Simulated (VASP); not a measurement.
# Ir (Fm-3m) in VASP: further runs, part 2 of 2

VASP 6.6.1. Earlier steps stand in the parts before.

### 4 Single point, LDA, collinear spin (13.29 Å³/atom)

This run uses another cell than the first one, of 13.29 Å³/atom.

Input file INCAR:

```
ALGO = Normal
EDIFF = 1E-6
ENCUT = 560
GGA_COMPAT = False
ISIF = 2
ISMEAR = -1
ISPIN = 2
LASPH = True
LCHARG = False
LMAXMIX = 4
LORBIT = 11
LREAL = False
LWAVE = False
MAGMOM = 1
NBANDS = 18
NELM = 200
PREC = Accurate
SIGMA = 0.05
```

Input file KPOINTS:

```
k-points
0
Gamma
  23 23 23
```

Input file POSCAR:

```
Ir
1.0
    0.0000000000      1.8800698434      1.8800698434
    1.8800698434      0.0000000000      1.8800698434
    1.8800698434      1.8800698434      0.0000000000
Ir
1
Direct
    0.0000000000      0.0000000000      0.0000000000
```

Potentials or basis: VASP PAW LDA potentials, release 64 (Ir_sv_GW).

Run with:

```sh
$ cat potpaw_LDA.64/Ir_sv_GW/POTCAR > POTCAR
$ mpirun -np 1 vasp_std > vasp.out
```

OUTCAR:

```text
EDIFF = 1E-6
   ENCUT = 560
   ISIF = 2
   ISMEAR = -1
   ISPIN = 2
   LASPH = True
   LORBIT = 11
   LREAL = False
   NELM = 200
   PREC = Accurate

 ion  position               nearest neighbor table
   1  0.000  0.000  0.000-

  LATTYP: Found a face centered cubic cell.
 ALAT       =     3.7601396868

  Lattice vectors:

 A1 = (   0.0000000000,   1.8800698434,   1.8800698434)
 A2 = (   1.8800698434,   0.0000000000,   1.8800698434)
 A3 = (   1.8800698434,   1.8800698434,   0.0000000000)

Analysis of symmetry for initial positions (statically):
[... 1215 lines left out ...]
  -------------------------------------------------------------------------------------
  Total        1.4747829      1.4747829      1.4747829      0.0000000     -0.0000000      0.0000000
  in kB      177.7815682    177.7815682    177.7815682      0.0000000     -0.0000000      0.0000000
  external PRESSURE =     177.7815682 kB  Pullay stress =       0.0000000 kB

 VOLUME and BASIS-vectors are now :
 -----------------------------------------------------------------------------
  energy-cutoff  :      560.00
  volume of cell :       13.29
      direct lattice vectors                 reciprocal lattice vectors
     0.000000000  1.880069843  1.880069843    -0.265947567  0.265947567  0.265947567
     1.880069843  0.000000000  1.880069843     0.265947567 -0.265947567  0.265947567
     1.880069843  1.880069843  0.000000000     0.265947567  0.265947567 -0.265947567

 POSITION                                       TOTAL-FORCE (eV/Angst)
 -----------------------------------------------------------------------------------
      0.00000      0.00000      0.00000         0.000000      0.000000      0.000000
 -----------------------------------------------------------------------------------
    total drift:                               -0.000000      0.000000     -0.000000

  FREE ENERGIE OF THE ION-ELECTRON SYSTEM (eV)
  ---------------------------------------------------
  free  energy   TOTEN  =       -10.8768638138 eV

  energy  without entropy=      -10.8710728213  energy(sigma->0) =      -10.87396832

 total charge

# of ion       s       p       d       f       tot
--------------------------------------------------
    1        3.976   6.129   6.366   0.032  16.503

 magnetization (x)

# of ion       s       p       d       f       tot
--------------------------------------------------
    1        0.000   0.000  -0.000   0.000   0.000
```

OSZICAR:

```text
N       E                     dE             d eps       ncg     rms          rms(c)
DAV:   1     0.119478353897E+03    0.11948E+03   -0.11848E+04 26794   0.109E+03
DAV:   2    -0.101045617717E+02   -0.12958E+03   -0.12482E+03 31860   0.350E+02
DAV:   3    -0.118963983121E+02   -0.17918E+01   -0.17798E+01 30504   0.369E+01
DAV:   4    -0.118991414257E+02   -0.27431E-02   -0.27429E-02 30992   0.171E+00
DAV:   5    -0.118991454828E+02   -0.40570E-05   -0.40562E-05 29566   0.669E-02    0.743E+01
DAV:   6    -0.109818390858E+02    0.91731E+00   -0.83774E-01 27338   0.950E+00    0.402E+01
DAV:   7    -0.108880573053E+02    0.93782E-01   -0.28872E-01 28952   0.509E+00    0.879E+00
DAV:   8    -0.108828070799E+02    0.52502E-02   -0.33049E-02 27956   0.190E+00    0.365E+00
DAV:   9    -0.108769282243E+02    0.58789E-02   -0.81071E-03 27956   0.937E-01    0.514E-01
DAV:  10    -0.108769277941E+02    0.43016E-06   -0.25103E-04 30382   0.163E-01    0.256E-01
DAV:  11    -0.108768921960E+02    0.35598E-04   -0.65555E-05 28244   0.853E-02    0.139E-01
DAV:  12    -0.108768619005E+02    0.30296E-04   -0.15986E-05 28446   0.450E-02    0.711E-02
DAV:  13    -0.108768640541E+02   -0.21536E-05   -0.16524E-06 25770   0.128E-02    0.113E-02
DAV:  14    -0.108768638138E+02    0.24027E-06   -0.15153E-07 14502   0.409E-03
   1 F= -.10876864E+02 E0= -.10873968E+02  d E =-.579099E-02  mag=    -0.0000
```

Wall time 3.1 min (1 thread of Intel Xeon Platinum 8259CL at 2.50GHz (Skylake/Cascade Lake), shared host); peak memory 0.27 GiB.

Results:

* Free energy: -10.8769 eV
* Pressure: 17.8 GPa
* Net moment: 0.00 μB per cell
* Valence electrons inside the program's atomic spheres: Ir 16.50

Caveat: the cell stands under pressure; spin-orbit coupling is left out, which moves the levels of the heavy elements.

### 5 The runs side by side

```csv
potentials or basis,spin,cell,cutoff (eV),smearing,gap on the mesh (eV),pressure (GPa),moment (μB)
"VASP PAW LDA potentials, release 64 (Ir_sv_GW)",collinear,"a = 2.583 Å, angles 60.0°, 1 atom",560,fermi-dirac 0.05 eV,none,70.8,0.00
"VASP PAW LDA potentials, release 64 (Ir)",off,"a = 2.731 Å, angles 60.0°, 1 atom",500,fermi-dirac 0.1 eV,none,-12.4,-
"VASP PAW LDA potentials, release 64 (Ir_sv_GW)",collinear,"a = 2.659 Å, angles 60.0°, 1 atom",560,fermi-dirac 0.05 eV,none,17.8,0.00
```

Alike in all rows: task single point; level LDA; k mesh 23 × 23 × 23.

Caveats: spin-orbit coupling is left out, which moves the levels of the heavy elements; the cell stands under pressure (at least some runs); the cell stands under tension (at least some runs).

Total energies depend on the potentials used, so only differences within one code and one set of settings carry meaning.
